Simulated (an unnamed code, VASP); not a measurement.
## CrSeO: VASP beside the unnamed code

```
CELL_PARAMETERS angstrom
2.91795 0.00000 0.00000
-1.45897 2.52702 0.00000
0.00000 0.00000 29.63752
ATOMIC_POSITIONS crystal
Cr 0.33333 0.66667 0.31189
O 0.66667 0.33333 0.34474
Se 0.66667 0.33333 0.25438
```

Alike in both runs: task single point; functional PBE; k mesh 12 × 12 × 1; occupations fermi-dirac, width 0.02 eV; no spin polarisation.

|  | VASP | unnamed code |
| --- | --- | --- |
| version | VASP 6.6.1 | unnamed code |
| potentials or method | VASP PAW PBE potentials, release 64 (Cr_pv, O, Se) | plane waves, PAW |
| plane-wave cutoff (eV) | 520 | 420 |
| valence electrons in the cell | 24 | 36 |

|  | VASP | unnamed code | unnamed code less VASP |
| --- | --- | --- | --- |
| rms of the force components (eV/Å) | 0.179 | 0.158 | -0.0204 |

Atom by atom the forces differ by 0.023 eV/Å (rms over components). The functional is the same, so the differences come from potentials, cutoffs and numerics. VASP's potentials hold 24 valence electrons a cell and the unnamed code's 36, so a difference there can come from the potentials and not from the codes.

How long it took:

|  | VASP | unnamed code |
| --- | --- | --- |
| wall time | not given | 4.5 s |
| run on | 1 core | 4 threads |
| processor | Intel Xeon 6975P-C (Granite Rapids) | Arm Neoverse V1 |
| launch command | `mpirun -np 1 vasp_std > vasp.out` | `dft run input.yaml --threads 4 --pin off --max-ram 5529MiB --backend cpu --events-out ev --progress --plain --runs-dir out` |

Each run was timed once on a shared host, so it is rough. A time includes anything else that the run computed. The unnamed code was a development build.
